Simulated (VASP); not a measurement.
# Pt (Fm-3m) in VASP: single point with PBE

Aim: the single point of Pt with PBE.

Program: VASP 6.6.1. These are calculated values, not measurements. Logs are shortened: lines on timing, memory, paths and dates and some standing lists are left out, and cuts for length are marked.

## Step 1: The cell of the first run

Symmetry: Fm-3m, No. 225, cubic system. Conventional cell: a = 3.970 Å, b = 3.970 Å, c = 3.970 Å, α = 90.00°, β = 90.00°, γ = 90.00°. Within 3.7 Å of Pt (site symmetry m-3m) lie 12 Pt at 2.81 Å.

## Step 2: Single point, PBE

Input file INCAR:

```
ALGO = Normal
EDIFF = 1E-6
ENCUT = 500
GGA = PE
GGA_COMPAT = False
ISIF = 2
ISMEAR = 0
LASPH = True
LCHARG = False
LREAL = False
LWAVE = False
NBANDS = 11
NELM = 120
PREC = Accurate
SIGMA = 0.1
```

Input file KPOINTS:

```
k-points
0
Gamma
  18 18 18
```

Input file POSCAR:

```
Pt
1.0
    0.0000000000      1.9849662368      1.9849662368
    1.9849662368      0.0000000000      1.9849662368
    1.9849662368      1.9849662368      0.0000000000
Pt
1
Direct
    0.0000000000      0.0000000000      0.0000000000
```

Potentials or basis: VASP PAW PBE potentials, release 64 (Pt).

Started as:

```
$ cat potpaw_PBE.64/Pt/POTCAR > POTCAR
$ mpirun -np 1 vasp_std > vasp.out
```

OUTCAR:

```text
EDIFF = 1E-6
   ENCUT = 500
   GGA = PE
   ISIF = 2
   ISMEAR = 0
   LASPH = True
   LREAL = False
   NELM = 120
   PREC = Accurate

 ion  position               nearest neighbor table
   1  0.000  0.000  0.000-

  LATTYP: Found a face centered cubic cell.
 ALAT       =     3.9699324736

  Lattice vectors:

 A1 = (   0.0000000000,   1.9849662368,   1.9849662368)
 A2 = (   1.9849662368,   0.0000000000,   1.9849662368)
 A3 = (   1.9849662368,   1.9849662368,   0.0000000000)

Analysis of symmetry for initial positions (statically):
=====================================================================
 Subroutine PRICEL returns:
 Original cell was already a primitive cell.

 Routine SETGRP: Setting up the symmetry group for a
 face centered cubic supercell.

 Subroutine GETGRP returns: Found 48 space group operations
 (whereof 48 operations were pure point group operations)
 out of a pool of 48 trial point group operations.

The static configuration has the point symmetry O_h .

Analysis of symmetry for dynamics (positions and initial velocities):
=====================================================================
 Subroutine PRICEL returns:
 Original cell was already a primitive cell.

 Routine SETGRP: Setting up the symmetry group for a
 face centered cubic supercell.

 Subroutine GETGRP returns: Found 48 space group operations
 (whereof 48 operations were pure point group operations)
 out of a pool of 48 trial point group operations.

The dynamic configuration has the point symmetry O_h .

 Subroutine INISYM returns: Found 48 space group operations
 (whereof 48 operations are pure point group operations),
 and found     1 'primitive' translations

----------------------------------------------------------------------------------------

                                     Primitive cell

  volume of cell :      15.6419

  direct lattice vectors                    reciprocal lattice vectors
     0.000000000  1.984966237  1.984966237    -0.251893453  0.251893453  0.251893453
     1.984966237  0.000000000  1.984966237     0.251893453 -0.251893453  0.251893453
     1.984966237  1.984966237  0.000000000     0.251893453  0.251893453 -0.251893453

  length of vectors
     2.807166173  2.807166173  2.807166173     0.436292259  0.436292259  0.436292259

  position of ions in fractional coordinates (direct lattice)
     0.000000000  0.000000000  0.000000000

  ion indices of the primitive-cell ions
   primitive index   ion index
                 1           1

----------------------------------------------------------------------------------------

 KPOINTS: k-points

Automatic generation of k-mesh.
 Grid dimensions read from file:
 generate k-points for:   18   18   18

 Generating k-lattice:

  Cartesian coordinates                     Fractional coordinates (reciprocal lattice)
    -0.013994081  0.013994081  0.013994081     0.055555556  0.000000000  0.000000000
     0.013994081 -0.013994081  0.013994081     0.000000000  0.055555556  0.000000000
     0.013994081  0.013994081 -0.013994081     0.000000000  0.000000000  0.055555556

  Length of vectors
     0.024238459  0.024238459  0.024238459

  Shift w.r.t. Gamma in fractional coordinates (k-lattice)
     0.000000000  0.000000000  0.000000000

 Subroutine IBZKPT returns following result:
 ===========================================

 Found    195 irreducible k-points:

 Following reciprocal coordinates:
            Coordinates               Weight
  0.000000  0.000000  0.000000      1.000000
  0.055556  0.000000  0.000000      8.000000
  0.111111  0.000000  0.000000      8.000000
  0.166667  0.000000  0.000000      8.000000
  0.222222  0.000000  0.000000      8.000000
  0.277778  0.000000  0.000000      8.000000
[... 16 lines left out ...]
 -0.277778  0.055556  0.000000     24.000000
 -0.222222  0.055556  0.000000     24.000000
 [... further k-points ...]
   k-points           NKPTS =    195   k-points in BZ     NKDIM =    195   number of bands    NBANDS=     11
   number of dos      NEDOS =    301   number of ions     NIONS =      1
   total plane-waves  NPLWV =   8000
   dimension x,y,z NGX =    20 NGY =   20 NGZ =   20
   dimension x,y,z NGXF=    40 NGYF=   40 NGZF=   40
   ions per type =               1
   NGX,Y,Z   is equivalent  to a cutoff of  11.84, 11.84, 11.84 a.u.
   NGXF,Y,Z  is equivalent  to a cutoff of  23.69, 23.69, 23.69 a.u.
 SYSTEM =  unknown system
   PREC   = accura    normal or accurate (medium, high low for compatibility)
   ISTART =      0    job   : 0-new  1-cont  2-samecut
   ICHARG =      2    charge: 1-file 2-atom 10-const
   ISPIN  =      1    spin polarized calculation?
   LNONCOLLINEAR =      F non collinear calculations
   LSORBIT =      F    spin-orbit coupling
   LASPH  =      T    aspherical Exc in radial PAW
   ENCUT  =  500.0 eV  36.75 Ry    6.06 a.u.   5.12  5.12  5.12*2*pi/ulx,y,z
   NELM   =    120;   NELMIN=  2; NELMDL= -5     # of ELM steps
   EDIFF  = 0.1E-05   stopping-criterion for ELM
   LREAL  =      F    real-space projection
   EDIFFG = 0.1E-04   stopping-criterion for IOM
   NSW    =      0    number of steps for IOM
   IBRION =     -1    ionic relax: 0-MD 1-quasi-New 2-CG
   NFREE  =      0    steps in history (QN), initial steepest desc. (CG)
   ISIF   =      2    stress and relaxation
   ISYM   =      2    0-nonsym 1-usesym 2-fastsym
   POTIM  = 0.5000    time-step for ionic-motion
   TEBEG  =    0.0;   TEEND  =   0.0 temperature during run
   PSTRESS=    0.0 pullay stress
   NELECT =      10.0000    total number of electrons
   NUPDOWN=      -1.0000    fix difference up-down
   EMIN   =  10.00;   EMAX   =-10.00  energy-range for DOS
   EFERMI =   0.00;   METHOD = LEGACY
   ISMEAR =     0;   SIGMA  =   0.10  broadening in eV -4-tet -1-fermi 0-gaus
   EFERMI_NEDOS =   21; number of points for ismear=-14 and -15
   IALGO  =     38    algorithm
   IMIX   =      4    mixing-type and parameters
     AMIX     =   0.40;   BMIX     =  1.00
     AMIX_MAG =   1.60;   BMIX_MAG =  1.00
  volume/ion in A,a.u.               =      15.64       105.56
  Fermi-wavevector in a.u.,A,eV,Ry     =   1.410301  2.665082 27.061280  1.988948
  Thomas-Fermi vector in A             =   2.532268
   LORBIT       =      0    0 simple, 1 ext, 2 COOP (PROOUT), +10 PAW based schemes
   GGA     = PE    functional components
   LHFCALC =     F    Hartree Fock is set to
   AEXX    =    0.0000 exact exchange contribution
   IVDW    =     0    specifies the selected vdW correction
   LEPSILON=     F    determine dielectric tensor
   LRPA    =     F    only Hartree local field effects (RPA)
 non-spin polarized calculation
 Gauss-broadening in eV      SIGMA  =   0.10
  energy-cutoff  :      500.00
  volume of cell :       15.64
 maximum number of plane-waves:       411
   NGX = 11   NGY = 11   NGZ = 11

 number of electron      10.0000002 magnetization

 Free energy of the ion-electron system (eV)
  ---------------------------------------------------
  ext. energy  EPLUGINS =         0.00000000
  ---------------------------------------------------
  free energy    TOTEN  =        -6.09996675 eV

  energy without entropy =       -6.08869407  energy(sigma->0) =       -6.09433041

 E-fermi :  10.5760     XC(G=0): -13.2723

 val. band max:       10.5756575547   @ k =  -0.3333   0.3889   0.1111
 cond. band min:      10.5866024708   @ k =   0.4444   0.1111   0.0000
 fundamental gap:      0.0109449160
 Fermi energy:        10.5759896954

 k-point     1 :       0.0000    0.0000    0.0000
  band No.  band energies     occupation
      1       0.7646      2.00000
      2       7.0053      2.00000
      3       7.0053      2.00000
      4       7.0053      2.00000
      5       9.0335      2.00000
      6       9.0335      2.00000
      7      25.3115      0.00000
      8      30.0716      0.00000
      9      30.0716      0.00000
     10      30.0716      0.00000
     11      35.2842      0.00000

 k-point     2 :       0.0556    0.0000    0.0000
  band No.  band energies     occupation
      1       0.8847      2.00000
      2       6.9530      2.00000
      3       7.0526      2.00000
      4       7.0526      2.00000
      5       9.0075      2.00000
      6       9.0075      2.00000
      7      25.4940      0.00000
      8      29.4054      0.00000
      9      30.2514      0.00000
     10      30.2514      0.00000
     11      35.9989      0.00000

 k-point     3 :       0.1111    0.0000    0.0000
  band No.  band energies     occupation
      1       1.2347      2.00000
      2       6.8186      2.00000
      3       7.1763      2.00000
      4       7.1763      2.00000
      5       8.9523      2.00000
      6       8.9523      2.00000
      7      25.9870      0.00000
      8      28.0046      0.00000
      9      30.7731      0.00000
     10      30.7731      0.00000
     11      36.6272      0.00000

 k-point     4 :       0.1667    0.0000    0.0000
  band No.  band energies     occupation
      1       1.7780      2.00000
      2       6.6679      2.00000
      3       7.3155      2.00000
      4       7.3155      2.00000
      5       8.9391      2.00000
      6       8.9391      2.00000
      7      26.3169      0.00000
      8      26.6731      0.00000
      9      31.5773      0.00000
     10      31.5773      0.00000
     11      35.0389      0.00000

 k-point     5 :       0.2222    0.0000    0.0000
  band No.  band energies     occupation
      1       2.4322      2.00000
      2       6.6152      2.00000
      3       7.3760      2.00000
      4       7.3760      2.00000
      5       9.0701      2.00000
      6       9.0702      2.00000
      7      24.6088      0.00000
      8      26.9683      0.00000
      9      32.4998      0.00000
     10      32.4998      0.00000
     11      33.8747      0.00000
[... 211 lines left out ...]
 k-point    21 :      -0.3889    0.0556    0.0000
  band No.  band energies     occupation
      1       3.7077      2.00000
      2       6.9776      2.00000
      3       7.0933      2.00000
      4       8.5846      2.00000
      5      10.1356      2.00000
      6      10.8814      0.00002
      7      17.9937      0.00000
      8      25.3771      0.00000
      9      29.1630      0.00000
     10      30.4338      0.00000
     11      36.6360      0.00000

 k-point    22 :      -0.3333    0.0556    0.0000
  band No.  band energies     occupation
      1       3.6103      2.00000
      2       7.1007      2.00000
      3       7.2073      2.00000
      4       7.6194      2.00000
      5       9.6892      2.00000
      6      10.3898      1.99154
      7      19.9809      0.00000
      8      25.8989      0.00000
      9      29.8571      0.00000
     10      31.8032      0.00000
     11      35.0446      0.00000

 k-point    23 :      -0.2778    0.0556    0.0000
  band No.  band energies     occupation
      1       3.3072      2.00000
      2       6.8510      2.00000
      3       7.2758      2.00000
      4       7.3444      2.00000
      5       9.2253      2.00000
      6       9.9126      2.00000
      7      22.0698      0.00000
      8      26.5599      0.00000
      9      30.7245      0.00000
     10      33.5146      0.00000
     11      33.5254      0.00000

 k-point    24 :      -0.2222    0.0556    0.0000
  band No.  band energies     occupation
      1       2.7517      2.00000
      2       6.5447      2.00000
      3       7.3779      2.00000
      4       7.4413      2.00000
      5       8.8583      2.00000
      6       9.4968      2.00000
      7      24.0556      0.00000
      8      27.0444      0.00000
      9      31.2591      0.00000
     10      32.7731      0.00000
     11      33.9765      0.00000

 [... further k-points ...]

------------------------ aborting loop because EDIFF is reached ----------------------------------------

  FORCE on cell =-STRESS in cart. coord.  units (eV):
  Direction    XX          YY          ZZ          XY          YZ          ZX
  --------------------------------------------------------------------------------------
  -------------------------------------------------------------------------------------
  Total       -0.0429591     -0.0429591     -0.0429591      0.0000000     -0.0000000      0.0000000
  in kB       -4.4002398     -4.4002398     -4.4002398      0.0000000     -0.0000000      0.0000000
  external PRESSURE =      -4.4002398 kB  Pullay stress =       0.0000000 kB

 VOLUME and BASIS-vectors are now :
 -----------------------------------------------------------------------------
  energy-cutoff  :      500.00
  volume of cell :       15.64
      direct lattice vectors                 reciprocal lattice vectors
     0.000000000  1.984966237  1.984966237    -0.251893453  0.251893453  0.251893453
     1.984966237  0.000000000  1.984966237     0.251893453 -0.251893453  0.251893453
     1.984966237  1.984966237  0.000000000     0.251893453  0.251893453 -0.251893453

 POSITION                                       TOTAL-FORCE (eV/Angst)
 -----------------------------------------------------------------------------------
      0.00000      0.00000      0.00000        -0.000000      0.000000     -0.000000
 -----------------------------------------------------------------------------------
    total drift:                                0.000000     -0.000000     -0.000000

  FREE ENERGIE OF THE ION-ELECTRON SYSTEM (eV)
  ---------------------------------------------------
  free  energy   TOTEN  =        -6.0999667503 eV

  energy  without entropy=       -6.0886940721  energy(sigma->0) =       -6.09433041
```

Run time: 19 s. Hardware: 1 thread of Intel Xeon 8481C, shared host; peak memory 0.15 GiB.

What came out:

- Free energy: -6.1000 eV
- Pressure: -0.4 GPa
- Band gap on the k mesh: zero (bands 5 and 6 overlap by 2.09 eV)

Levels at points of the mesh, in eV from the Fermi level:
| k point | band 1 | band 2 | band 3 | band 4 | band 5 | band 6 | band 7 | band 8 | band 9 | band 10 |
| --- | --- | --- | --- | --- | --- | --- | --- | --- | --- | --- |
| (0.00, 0.00, 0.00) | -9.81 | -3.57 | -3.57 | -3.57 | -1.54 | -1.54 | 14.74 | 19.50 | 19.50 | 19.50 |
| (0.50, 0.00, 0.00) | -6.95 | -3.63 | -3.63 | -0.32 | 0.03 | 0.03 | 5.57 | 14.29 | 18.73 | 18.73 |
| (0.50, 0.50, 0.00) | -6.68 | -6.25 | 0.00 | 0.45 | 0.45 | 1.85 | 8.49 | 11.28 | 11.28 | 19.70 |

Caveat: spin-orbit coupling is left out, which moves the levels of the heavy elements.
